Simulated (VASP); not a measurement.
# Ge (P6_3/mmc) in VASP: notebook

Runs on Ge. Level: r2SCAN+D3(BJ). Tasks: single point.

Program: VASP 6.6.1. These are calculated values, not measurements. Logs are shortened: lines on timing, memory, paths and dates and some standing lists are left out, and cuts for length are marked.

## (1) The cell of the first run

It takes space group P6_3/mmc (No. 194, hexagonal). The conventional cell has a = 3.998 Å, b = 3.998 Å, c = 6.599 Å, α = 90.00°, β = 90.00°, γ = 120.00°. Ge (site symmetry 3m) has 4 Ge at 2.45 to 2.47 Å within 3.2 Å.

## (2) Single point, r2SCAN+D3(BJ)

The input, POSCAR:

```
Ge
1.0
    3.9975860000      0.0000000000      0.0000000000
   -1.9987930000      3.4620110000      0.0000000000
    0.0000000000      0.0000000000      6.5993780000
Ge
4
Direct
    0.6666666667      0.3333333333      0.0629010000
    0.3333333333      0.6666666667      0.5629010000
    0.6666666667      0.3333333333      0.4370990000
    0.3333333333      0.6666666667      0.9370990000
```

The input, INCAR.step1:

```
SYSTEM = Ge
ALGO     = Normal         ! electronic algorithm
EDIFF    = 1E-4           ! SCF threshold, eV
ENCUT    = 520            ! plane-wave cutoff, eV
GGA      = PE             ! functional
ISMEAR   = 1              ! smearing method
LASPH    = .TRUE.         ! aspherical terms in the spheres
LCHARG   = .FALSE.        ! write CHGCAR
LREAL    = .FALSE.        ! projectors in reciprocal space
LWAVE    = .TRUE.         ! write WAVECAR
NBANDS   = 36             ! bands
NELM     = 100            ! most SCF steps
PREC     = Accurate       ! precision mode
SIGMA    = 0.25           ! smearing width, eV
```

The input, INCAR.step2:

```
SYSTEM = Ge
ALGO     = Normal         ! electronic algorithm
EDIFF    = 1E-6           ! SCF threshold, eV
ENCUT    = 520            ! plane-wave cutoff, eV
ISIF     = 2              ! what is computed and relaxed
ISMEAR   = 1              ! smearing method
ISTART   = 1            
IVDW     = 12             ! dispersion correction
LASPH    = .TRUE.         ! aspherical terms in the spheres
LCHARG   = .FALSE.        ! write CHGCAR
LMIXTAU  = .TRUE.       
LREAL    = .FALSE.        ! projectors in reciprocal space
LWAVE    = .FALSE.        ! write WAVECAR
METAGGA  = R2SCAN         ! meta-GGA
NBANDS   = 36             ! bands
NELM     = 100            ! most SCF steps
PREC     = Accurate       ! precision mode
SIGMA    = 0.25           ! smearing width, eV
VDW_A1   = 0.49484001   
VDW_A2   = 5.73083694   
VDW_S6   = 1.0          
VDW_S8   = 0.78981345
```

The input, KPOINTS:

```
k-points
0
G
  6 6 3
  0 0 0
```

Potentials or basis: VASP PAW PBE potentials, release 64 (Ge_d).

Launch:

```
$ cat potpaw_PBE.64/Ge_d/POTCAR > POTCAR
$ cp INCAR.step1 INCAR
$ mpirun -np 1 vasp_std > vasp.out
$ cp INCAR.step2 INCAR
$ mpirun -np 1 vasp_std > vasp.out
```

OUTCAR:

```text
SYSTEM = Ge
   EDIFF = 1E-6
   ENCUT = 520
   ISIF = 2
   ISMEAR = 1
   ISTART = 1
   IVDW = 12
   LASPH = .TRUE.
   LREAL = .FALSE.
   METAGGA = R2SCAN
   NELM = 100
   PREC = Accurate
 IVDW          = 12

 ion  position               nearest neighbor table
   1  0.667  0.333  0.063-   4 2.45   4 2.45   4 2.45   3 2.47
   2  0.333  0.667  0.563-   3 2.45   3 2.45   3 2.45   4 2.47
   3  0.667  0.333  0.437-   2 2.45   2 2.45   2 2.45   1 2.47
   4  0.333  0.667  0.937-   1 2.45   1 2.45   1 2.45   2 2.47

  LATTYP: Found a hexagonal cell.
 ALAT       =     3.9975860000
 C/A-ratio  =     1.6508407824

  Lattice vectors:

 A1 = (   3.9975860000,   0.0000000000,   0.0000000000)
 A2 = (  -1.9987930000,   3.4620110000,   0.0000000000)
 A3 = (   0.0000000000,   0.0000000000,   6.5993780000)

Analysis of symmetry for initial positions (statically):
=====================================================================
 Subroutine PRICEL returns:
 Original cell was already a primitive cell.

 Routine SETGRP: Setting up the symmetry group for a
 hexagonal supercell.

 Subroutine GETGRP returns: Found 24 space group operations
 (whereof 12 operations were pure point group operations)
 out of a pool of 24 trial point group operations.

The static configuration has the point symmetry D_3d.
 The point group associated with its full space group is D_6h.

Analysis of symmetry for dynamics (positions and initial velocities):
=====================================================================
 Subroutine PRICEL returns:
 Original cell was already a primitive cell.

 Routine SETGRP: Setting up the symmetry group for a
 hexagonal supercell.

 Subroutine GETGRP returns: Found 24 space group operations
 (whereof 12 operations were pure point group operations)
 out of a pool of 24 trial point group operations.

The dynamic configuration has the point symmetry D_3d.
 The point group associated with its full space group is D_6h.

 Subroutine INISYM returns: Found 24 space group operations
 (whereof 12 operations are pure point group operations),
 and found     1 'primitive' translations

----------------------------------------------------------------------------------------

                                     Primitive cell

  volume of cell :      91.3333

  direct lattice vectors                    reciprocal lattice vectors
[... 79 lines left out ...]
   NELM   =    100;   NELMIN=  2; NELMDL=  0     # of ELM steps
   EDIFF  = 0.1E-05   stopping-criterion for ELM
   LREAL  =      F    real-space projection
   EDIFFG = 0.1E-04   stopping-criterion for IOM
   NSW    =      0    number of steps for IOM
   IBRION =     -1    ionic relax: 0-MD 1-quasi-New 2-CG
   NFREE  =      0    steps in history (QN), initial steepest desc. (CG)
   ISIF   =      2    stress and relaxation
   ISYM   =      2    0-nonsym 1-usesym 2-fastsym
   POTIM  = 0.5000    time-step for ionic-motion
   TEBEG  =    0.0;   TEEND  =   0.0 temperature during run
   PSTRESS=    0.0 pullay stress
   NELECT =      56.0000    total number of electrons
   NUPDOWN=      -1.0000    fix difference up-down
   EMIN   =  10.00;   EMAX   =-10.00  energy-range for DOS
   EFERMI =   0.00;   METHOD = LEGACY
   ISMEAR =     1;   SIGMA  =   0.25  broadening in eV -4-tet -1-fermi 0-gaus
   EFERMI_NEDOS =   21; number of points for ismear=-14 and -15
   IALGO  =     38    algorithm
   IMIX   =      4    mixing-type and parameters
     AMIX     =   0.40;   BMIX     =  1.00
     AMIX_MAG =   1.60;   BMIX_MAG =  1.00
  volume/ion in A,a.u.               =      22.83       154.09
  Fermi-wavevector in a.u.,A,eV,Ry     =   1.390788  2.628209 26.317649  1.934293
  Thomas-Fermi vector in A             =   2.514690
   LORBIT       =      0    0 simple, 1 ext, 2 COOP (PROOUT), +10 PAW based schemes
   METAGGA = R2SCAN    functional components
   LHFCALC =     F    Hartree Fock is set to
   AEXX    =    0.0000 exact exchange contribution
   IVDW    =    12    specifies the selected vdW correction
   LEPSILON=     F    determine dielectric tensor
   LRPA    =     F    only Hartree local field effects (RPA)
 non-spin polarized calculation
 Methfessel and Paxton  Order N= 1 SIGMA  =   0.25
  energy-cutoff  :      520.00
  volume of cell :       91.33
 maximum number of plane-waves:      2491
 NGX is ok and might be reduce to    30
   NGX = 15   NGY = 15   NGZ = 25

 number of electron      56.0000054 magnetization

 Free energy of the ion-electron system (eV)
  ---------------------------------------------------
  ext. energy  EPLUGINS =         0.00000000
  ---------------------------------------------------
  free energy    TOTEN  =       -55.36742203 eV

  energy without entropy =      -55.37190608  energy(sigma->0) =      -55.36891671

 E-fermi :   5.0308     XC(G=0): -10.7658

 val. band max:        4.9659482815   @ k =   0.0000   0.0000   0.0000
 cond. band min:       5.1435964754   @ k =   0.0000   0.0000   0.0000
 fundamental gap:      0.1776481939
 Fermi energy:         5.0308490388

 k-point     1 :       0.0000    0.0000    0.0000
  band No.  band energies     occupation
      1     -20.7941      2.00000
      2     -20.7941      2.00000
      3     -20.7551      2.00000
      4     -20.7539      2.00000
      5     -20.7538      2.00000
      6     -20.7418      2.00000
[... 535 lines left out ...]
     35      12.0486      0.00000
     36      12.0486      0.00000

------------------------ aborting loop because EDIFF is reached ----------------------------------------

 Edisp (eV)   -0.55055

 E8    (eV) :    -0.1923

  FORCE on cell =-STRESS in cart. coord.  units (eV):
  Direction    XX          YY          ZZ          XY          YZ          ZX
  --------------------------------------------------------------------------------------
  -------------------------------------------------------------------------------------
  Total      -0.41485    -0.41485    -0.60658     0.00000    -0.00000    -0.00000
  in kB      -7.27736    -7.27736   -10.64070     0.00000    -0.00000    -0.00000
  external pressure =       -8.40 kB  Pullay stress =        0.00 kB

 VOLUME and BASIS-vectors are now :
 -----------------------------------------------------------------------------
  energy-cutoff  :      520.00
  volume of cell :       91.33
      direct lattice vectors                 reciprocal lattice vectors
     3.997586000  0.000000000  0.000000000     0.250150966  0.144424729  0.000000000
    -1.998793000  3.462011000  0.000000000     0.000000000  0.288849458  0.000000000
     0.000000000  0.000000000  6.599378000     0.000000000  0.000000000  0.151529432

 POSITION                                       TOTAL-FORCE (eV/Angst)
 -----------------------------------------------------------------------------------
      1.99879      1.15400      0.41511        -0.000000      0.000000     -0.001451
     -0.00000      2.30801      3.71480        -0.000000     -0.000000     -0.001451
      1.99879      1.15400      2.88458        -0.000000      0.000000      0.001451
     -0.00000      2.30801      6.18427         0.000000     -0.000000      0.001451
 -----------------------------------------------------------------------------------
    total drift:                                0.000000     -0.000000      0.000000

  FREE ENERGIE OF THE ION-ELECTRON SYSTEM (eV)
  ---------------------------------------------------
  free  energy   TOTEN  =       -55.9179690461 eV

  energy  without entropy=      -55.9224530943  energy(sigma->0) =      -55.91946373
```

Run time: 98 s. Hardware: 1 thread of AMD EPYC 9R45 (Zen 5), shared host; peak memory 0.19 GiB.

Results:

| Property | Result |
| --- | --- |
| Free energy | -55.9180 eV |
| Pressure | -0.8 GPa |
| Dispersion energy per atom | -0.138 eV |

Caveat: three body term missing; the PAW data sets were made with another functional, which shifts forces and pressure a little; pairwise dispersion overbinds metals, which lowers pressure and volume.

## (3) Single point, r2SCAN+D3(BJ)

POSCAR is that of step 2.

The input, INCAR.step1:

```
SYSTEM = Ge
ALGO = Normal
EDIFF = 1E-4
ENCUT = 520
GGA = PE
ISMEAR = 1
LASPH = .TRUE.
LCHARG = .FALSE.
LREAL = .FALSE.
LWAVE = .TRUE.
NBANDS = 36
NELM = 100
PREC = Accurate
SIGMA = 0.15
```

The input, INCAR.step2:

```
SYSTEM = Ge
ALGO = Normal
EDIFF = 1E-7
ENCUT = 520
ISIF = 2
ISMEAR = 1
ISTART = 1
IVDW = 12
LASPH = .TRUE.
LCHARG = .FALSE.
LMIXTAU = .TRUE.
LREAL = .FALSE.
LWAVE = .FALSE.
METAGGA = R2SCAN
NBANDS = 36
NELM = 100
PREC = Accurate
SIGMA = 0.15
VDW_A1 = 0.49484001
VDW_A2 = 5.73083694
VDW_S6 = 1.0
VDW_S8 = 0.78981345
```

KPOINTS is that of step 2.

Potentials or basis: VASP PAW PBE potentials, release 64 (Ge_d).

Launch:

```
$ cat potpaw_PBE.64/Ge_d/POTCAR > POTCAR
$ cp INCAR.step1 INCAR
$ mpirun -np 1 vasp_std > vasp.out
$ cp INCAR.step2 INCAR
$ mpirun -np 1 vasp_std > vasp.out
```

Run time: 2.3 min. Hardware: 1 thread of AMD EPYC 9R45 (Zen 5), shared host; peak memory 0.19 GiB.

The run converged. Its results:

| Property | Result |
| --- | --- |
| Free energy | -55.9184 eV |
| Pressure | -0.9 GPa |
| Largest force | 0.011 eV/Å |
| Band gap on the k mesh | 0.06 eV, direct |
| Dispersion energy per atom | -0.138 eV |

Forces in eV/Å, atoms in the order of the input:
```
Ge   0.000  0.000  0.011
Ge   0.000  0.000  0.011
Ge   0.000  0.000 -0.011
Ge   0.000  0.000 -0.011
```

Stress tensor (GPa, compression positive):
```
-0.84  0.00  0.00
 0.00 -0.84  0.00
 0.00  0.00 -1.10
```

Levels at points of the mesh, in eV from the valence-band top:
```csv
k point,band 26,band 27,band 28,band 29,band 30,band 31
"(0.00, 0.00, 0.00)",-0.29,0.00,0.00,0.06,0.24,2.30
"(0.50, 0.00, 0.00)",-3.34,-3.02,-1.65,0.63,1.82,3.72
```

Caveat: three body term missing; the PAW data sets were made with another functional, which shifts forces and pressure a little. A k mesh can miss the band edges.
